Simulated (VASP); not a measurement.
AgI: single point with PBE

The system is AgI.

```
I Ag
1.0
     4.52797    0.00000    0.00000
    -2.26398    3.92133    0.00000
     0.00000    0.00000    7.41837
I Ag
2 2
Direct
  0.33333 0.66667 0.50000
  0.66667 0.33333 0.00000
  0.33333 0.66667 0.13000
  0.66667 0.33333 0.63000
```

- Program: VASP 6.6.1
- Task: single point
- Functional: PBE
- Potentials or basis: VASP PAW PBE potentials, release 64 (I, Ag)
- Cutoff: 500 eV
- k mesh: 7 × 7 × 4
- Occupations: fermi-dirac, width 0.05 eV
- Spin: no spin polarisation
- Dipole correction: no
- Further INCAR settings: ALGO = Normal; EDIFF = 1e-06; NBANDS = 26

- Pressure: 3.3 GPa
- Largest force: 0.095 eV/Å
- Band gap on the k mesh: 1.38 eV

Forces on the atoms (eV/Å):
```
I    0.000  0.000  0.095
I    0.000  0.000  0.095
Ag   0.000  0.000 -0.095
Ag   0.000  0.000 -0.095
```

Stress tensor (GPa, compression positive):
```
3.07 0.00 0.00
0.00 3.07 0.00
0.00 0.00 3.89
```

Levels at points of the mesh, in eV from the valence-band top:
```csv
k point,band 14,band 15,band 16,band 17,band 18,band 19,band 20,band 21,band 22,band 23
"(0.00, 0.00, 0.00)",-0.81,-0.81,-0.04,0.00,0.00,1.38,2.67,5.70,5.70,5.83
"(0.00, 0.00, 0.50)",-1.79,-0.42,-0.42,-0.42,-0.42,2.71,2.71,5.67,5.67,6.03
```

Run time: 90 s on 1 thread of Intel Xeon 8259CL, with other jobs on the host, peak memory 0.28 GiB.

Caveat: the cell stands under pressure; spin-orbit coupling is left out, which moves the levels of the heavy elements. As with any semilocal functional, this PBE gap is likely too small.
